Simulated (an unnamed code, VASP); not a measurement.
# InSb in VASP and in the unnamed code

INCAR

```
SYSTEM = InSb
ALGO     = Normal         ! electronic algorithm
EDIFF    = 1E-6           ! SCF threshold, eV
ENCUT    = 520            ! plane-wave cutoff, eV
GGA      = PE             ! functional
ISIF     = 2              ! what is computed and relaxed
ISMEAR   = -1             ! smearing method
LASPH    = .True.         ! aspherical terms in the spheres
LCHARG   = .False.        ! write CHGCAR
LREAL    = .False.        ! projectors in reciprocal space
LWAVE    = .False.        ! write WAVECAR
NBANDS   = 26             ! bands
NELM     = 80             ! most SCF steps
PREC     = Accurate       ! precision mode
SIGMA    = 0.08           ! smearing width, eV
```

The input KPOINTS:

```
k-points
0
Gamma
  6 6 11
  0 0 0
```

POSCAR

```
InSb
1.0
    5.4105700000      0.0000000000      0.0000000000
    0.0000000000      5.7691200000      0.0000000000
    0.0000000000      0.0000000000      3.0630000000
In Sb
2 2
Direct
    0.0000000000      0.0000000000      0.0000000000
    0.5000000000      0.5000000000      0.0000000000
    0.5000000000      0.0000000000      0.8350000000
    0.0000000000      0.5000000000      0.1650000000
```

Input for the unnamed code:

```yaml
crystal:
  lattice:
    - [5.41057, 0.0, 0.0]
    - [0.0, 5.76912, 0.0]
    - [0.0, 0.0, 3.063]
  atoms:
    - { symbol: In, position: [0.0, 0.0, 0.0] }
    - { symbol: In, position: [0.5, 0.5, 0.0] }
    - { symbol: Sb, position: [0.5, 0.0, 0.835] }
    - { symbol: Sb, position: [0.0, 0.5, 0.165] }
kpoints:
  mp_grid: { grid: [6, 6, 11] }
  band_path:
    path:
      - [0.0, 0.0, 0.0]
      - [0.5, 0.0, 0.0]
      - [0.5, 0.5, 0.0]
      - [0.0, 0.5, 0.0]
      - [0.0, 0.0, 0.0]
      - [0.0, 0.0, 0.5]
      - [0.5, 0.0, 0.5]
      - [0.5, 0.5, 0.5]
      - [0.0, 0.5, 0.5]
    npoints: 5
scf:
  occupations: { method: fermi_dirac, width: 0.08 }
hamiltonian:
  xc: pbe
  pseudopotentials: { kind: all_electron, lapw: { basis_error: 0.001 } }
output:
  forces: true
  stress: true
  eigenvalues: true
```

Change from the starting cell: equal xx and yy strain of +1 %.

Alike in both runs: task single point; functional PBE; k mesh 6 × 6 × 11; occupations fermi-dirac, width 0.08 eV; no spin polarisation.

|  | VASP | unnamed code |
| --- | --- | --- |
| version | VASP 6.6.1 | unnamed code |
| potentials or method | VASP PAW PBE potentials, release 64 (In_d, Sb), cutoff 520 eV | all-electron LAPW, scalar-relativistic |

|  | VASP | unnamed code | unnamed code less VASP |
| --- | --- | --- | --- |
| pressure (GPa) | 15.3 | 15.3 | +0.02 |
| traceless stress, the component that is largest in VASP (GPa) | 10.61 | 10.63 | +0.017 |
| rms of the force components (eV/Å) | 0.286 | 0.286 | -0.0003 |

Atom by atom the forces differ by 0.001 eV/Å (rms over components). The unnamed code ran all-electron here, and VASP with PAW potentials.

Spin-orbit coupling is off throughout.

Time and hardware:

- unnamed code: 89 s of wall time on 1 thread of an Intel Xeon Platinum 8488C (Sapphire Rapids), started by `dft run input.yaml --threads 1 --pin off --max-ram 4096MiB --backend cpu --events-out ev --progress --plain --runs-dir out`.

Each run was timed once on a shared host, so it is rough. A run may also have computed things that aren't shown. The unnamed code was a development build.
